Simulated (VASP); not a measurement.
# HoHgF4 (P4/mmm) in VASP: further runs, part 2 of 2

VASP 6.6.1. The steps go on from the part before.

**3. Single point, PBE**

This run uses another cell than the first one, of 13.85 Å³/atom.

Input file INCAR:

```
PREC = Accurate
ENCUT = 600
EDIFF = 1E-6
ISMEAR = 0
SIGMA = 0.1
LREAL = False
LASPH = True
NELM = 200
ALGO = Normal
ISIF = 2
LWAVE = False
LCHARG = False
GGA = PE
NBANDS = 34
GGA_COMPAT = False
LMAXMIX = 6
```

Input file KPOINTS:

```
regular mesh
0
Gamma
  12 12 6
```

Input file POSCAR:

```
HoHgF4
1.0
    3.3139638431      0.0000000000      0.0000000000
    0.0000000000      3.3139638431      0.0000000000
    0.0000000000      0.0000000000      7.5677031371
Ho Hg F
1 1 4
Direct
    0.0000000000      0.0000000000      0.0000000000
    0.5000000000      0.5000000000      0.5000000000
    0.0000000000      0.0000000000      0.7163520350
    0.5000000000      0.5000000000      0.1407329249
    0.5000000000      0.5000000000      0.8592670751
    0.0000000000      0.0000000000      0.2836479650
```

Potentials or basis: VASP PAW PBE potentials, release 64 (Ho_3, Hg, F), 4f in core.

Command:

```bash
$ cat potpaw_PBE.64/Ho_3/POTCAR potpaw_PBE.64/Hg/POTCAR potpaw_PBE.64/F/POTCAR > POTCAR
$ mpirun -np 1 vasp_std > vasp.out
```

OUTCAR:

```text
PREC = Accurate
   ENCUT = 600
   EDIFF = 1E-6
   ISMEAR = 0
   LREAL = False
   LASPH = True
   NELM = 200
   ISIF = 2
   GGA = PE

 ion  position               nearest neighbor table
   1  0.000  0.000  0.000-   3 2.15   6 2.15   5 2.57   4 2.57   4 2.57   5 2.57   4 2.57   5 2.57
                             4 2.57   5 2.57
   2  0.500  0.500  0.500-   4 2.72   5 2.72   3 2.86   6 2.86   3 2.86   6 2.86   3 2.86   6 2.86
                             3 2.86   6 2.86
   3  0.000  0.000  0.716-   1 2.15   2 2.86   2 2.86   2 2.86   2 2.86
   4  0.500  0.500  0.141-   1 2.57   1 2.57   1 2.57   1 2.57   2 2.72
   5  0.500  0.500  0.859-   1 2.57   1 2.57   1 2.57   1 2.57   2 2.72
   6  0.000  0.000  0.284-   1 2.15   2 2.86   2 2.86   2 2.86   2 2.86

  LATTYP: Found a simple tetragonal cell.
 ALAT       =     3.3139638431
 C/A-ratio  =     2.2835804781

  Lattice vectors:

 A1 = (   3.3139638431,   0.0000000000,   0.0000000000)
 A2 = (   0.0000000000,   3.3139638431,   0.0000000000)
 A3 = (   0.0000000000,   0.0000000000,   7.5677031371)

Analysis of symmetry for initial positions (statically):
=====================================================================
 Subroutine PRICEL returns:
 Original cell was already a primitive cell.

 Routine SETGRP: Setting up the symmetry group for a
 simple tetragonal supercell.

 Subroutine GETGRP returns: Found 16 space group operations
 (whereof 16 operations were pure point group operations)
 out of a pool of 16 trial point group operations.

The static configuration has the point symmetry D_4h.

Analysis of symmetry for dynamics (positions and initial velocities):
=====================================================================
 Subroutine PRICEL returns:
 Original cell was already a primitive cell.

 Routine SETGRP: Setting up the symmetry group for a
 simple tetragonal supercell.

 Subroutine GETGRP returns: Found 16 space group operations
[... 127 lines left out ...]
   EFERMI_NEDOS =   21; number of points for ismear=-14 and -15
   IALGO  =     38    algorithm
   IMIX   =      4    mixing-type and parameters
     AMIX     =   0.40;   BMIX     =  1.00
     AMIX_MAG =   1.60;   BMIX_MAG =  1.00
  volume/ion in A,a.u.               =      13.85        93.48
  Fermi-wavevector in a.u.,A,eV,Ry     =   1.372736  2.594095 25.638870  1.884404
  Thomas-Fermi vector in A             =   2.498316
   LORBIT       =      0    0 simple, 1 ext, 2 COOP (PROOUT), +10 PAW based schemes
   GGA     = PE    functional components
   LHFCALC =     F    Hartree Fock is set to
   AEXX    =    0.0000 exact exchange contribution
   IVDW    =     0    specifies the selected vdW correction
   LEPSILON=     F    determine dielectric tensor
   LRPA    =     F    only Hartree local field effects (RPA)
 non-spin polarized calculation
 Gauss-broadening in eV      SIGMA  =   0.10
  energy-cutoff  :      600.00
  volume of cell :       83.11
 maximum number of plane-waves:      2800
 NGX is ok and might be reduce to    28

 number of electron      49.0000034 magnetization

 Free energy of the ion-electron system (eV)
  ---------------------------------------------------
  ext. energy  EPLUGINS =         0.00000000
  ---------------------------------------------------
  free energy    TOTEN  =       -26.83169273 eV

  energy without entropy =      -26.82638426  energy(sigma->0) =      -26.82903849

 E-fermi :   2.0296     XC(G=0): -10.5945

 val. band max:        1.9982122288   @ k =   0.0833   0.0000   0.0000
 cond. band min:       2.0431882540   @ k =   0.3333   0.1667   0.5000
 fundamental gap:      0.0449760252
 Fermi energy:         2.0296318125

 k-point     1 :       0.0000    0.0000    0.0000
  band No.  band energies     occupation
      1     -23.1292      2.00000
      2     -22.3470      2.00000
      3     -22.3470      2.00000
      4     -21.9439      2.00000
      5     -20.5712      2.00000
      6     -19.9983      2.00000
[... 877 lines left out ...]
     33      11.1344      0.00000
     34      11.7608      0.00000

 [... further k-points ...]
[... 5 lines left out ...]
  --------------------------------------------------------------------------------------
  -------------------------------------------------------------------------------------
  Total       -0.2710735     -0.2710735      0.5417292      0.0000000      0.0000000      0.0000000
  in kB       -5.2256231     -5.2256231     10.4431913      0.0000000      0.0000000      0.0000000
  external PRESSURE =      -0.0026850 kB  Pullay stress =       0.0000000 kB

 VOLUME and BASIS-vectors are now :
 -----------------------------------------------------------------------------
  energy-cutoff  :      600.00
  volume of cell :       83.11
      direct lattice vectors                 reciprocal lattice vectors
     3.313963843  0.000000000  0.000000000     0.301753443  0.000000000  0.000000000
     0.000000000  3.313963843  0.000000000     0.000000000  0.301753443  0.000000000
     0.000000000  0.000000000  7.567703137     0.000000000  0.000000000  0.132140490

 POSITION                                       TOTAL-FORCE (eV/Angst)
 -----------------------------------------------------------------------------------
      0.00000      0.00000      0.00000         0.000000      0.000000      0.000000
      1.65698      1.65698      3.78385         0.000000      0.000000      0.000000
      0.00000      0.00000      5.42114        -0.000000      0.000000     -0.191230
      1.65698      1.65698      1.06502         0.000000     -0.000000     -0.032798
      1.65698      1.65698      6.50268         0.000000      0.000000      0.032798
      0.00000      0.00000      2.14656         0.000000      0.000000      0.191230
 -----------------------------------------------------------------------------------
    total drift:                                0.000000      0.000000      0.000000

  FREE ENERGIE OF THE ION-ELECTRON SYSTEM (eV)
  ---------------------------------------------------
  free  energy   TOTEN  =       -26.8316927275 eV

  energy  without entropy=      -26.8263842569  energy(sigma->0) =      -26.82903849
```

stdout:

```text
POSCAR found type information on POSCAR HoHgF
 POSCAR found :  3 types and       6 ions
 scaLAPACK will be used
 LDA part: xc-table for (Slater+PW92), standard interpolation
 POSCAR, INCAR and KPOINTS ok, starting setup
 FFT: planning ... GRIDC
 FFT: planning ... GRID_SOFT
 FFT: planning ... GRID
 WAVECAR not read
 entering main loop
```

Wall time 5.7 min (1 thread of Intel Xeon Platinum 8488C (Sapphire Rapids), shared host); peak memory 0.46 GiB.

Results:

| Quantity | Value |
| --- | --- |
| Free energy | -26.8317 eV |
| Pressure | 0.0 GPa |
| Largest force | 0.191 eV/Å |
| Band gap on the k mesh | zero (an odd number of electrons rules out a gap without spin polarisation) |

Forces in eV/Å, atoms in the order of the input:
```
Ho   0.000  0.000  0.000
Hg   0.000  0.000  0.000
F    0.000  0.000 -0.191
F    0.000  0.000 -0.033
F    0.000  0.000  0.033
F    0.000  0.000  0.191
```

Levels at points of the mesh, in eV from the Fermi level:
```tsv
k point	band 22	band 23	band 24	band 25	band 26	band 27
(0.00, 0.00, 0.00)	-2.84	-2.55	-2.55	-1.70	-0.21	2.25
(0.50, 0.00, 0.00)	-2.81	-2.78	-2.74	0.39	2.16	3.59
(0.50, 0.50, 0.00)	-3.10	-2.52	-2.52	1.60	4.20	5.10
(0.00, 0.00, 0.50)	-2.74	-2.61	-2.61	-0.78	-0.21	1.93
(0.50, 0.00, 0.50)	-2.96	-2.94	-2.59	0.37	2.23	3.75
(0.50, 0.50, 0.50)	-2.92	-2.67	-2.67	1.86	3.97	4.60
```

Caveat: spin-orbit coupling is left out, which moves the levels of the heavy elements; the 4f electrons are frozen in the core, so they carry no moment and show no levels; an odd number of electrons without spin polarisation forces a metal; a magnetic or distorted state may lie lower; the run has no spin polarisation. Spin polarisation is off, so any magnetic state and its effect on volume and gap are missing.

The gap in the log of VASP goes by the Fermi energy; the results here count the filled bands.